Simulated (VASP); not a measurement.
Set up this calculation in VASP 6.6.1, as the native input.

```yaml
Task: single point
Functional: PBE
Potentials_or_basis: VASP PAW PBE potentials, release 64 (Mn_pv, S)
Cutoff: 520 eV
k_mesh: 12 × 12 × 12
Occupations: gaussian, width 0.05 eV
Spin: no spin polarisation
Dipole_correction: no
Further_INCAR_settings: ALGO = Normal; EDIFF = 1e-06; NBANDS = 16
```

The structure of MnS lies in POSCAR:

```
MnS
1.0
    0.0000000000      2.3459927727      2.3459927727
    2.3459927727      0.0000000000      2.3459927727
    2.3459927727      2.3459927727      0.0000000000
Mn S
1 1
Direct
    0.0000000000      0.0000000000      0.0000000000
    0.5000000000      0.5000000000      0.5000000000
```

One way to write it, as run:

INCAR

```
PREC = Accurate
ENCUT = 520
EDIFF = 1E-6
ISMEAR = 0
SIGMA = 0.05
LREAL = F
LASPH = T
NELM = 60
ALGO = Normal
ISIF = 2
LWAVE = F
LCHARG = F
GGA = PE
NBANDS = 16
```

KPOINTS

```
regular mesh
0
Gamma
  12 12 12
```

Potentials or basis: VASP PAW PBE potentials, release 64 (Mn_pv, S).

Run with:

```bash
$ cat potpaw_PBE.64/Mn_pv/POTCAR potpaw_PBE.64/S/POTCAR > POTCAR
$ mpirun -np 1 vasp_std > vasp.out
```

It gave:

* Pressure: 0.2 GPa

Caveat: the run has no spin polarisation.

Wall time 43 s on 1 thread of Intel(R) Xeon(R) Platinum 8259CL CPU @ 2.50GHz (Skylake/Cascade Lake), with other jobs on the host, peak memory 0.17 GiB.
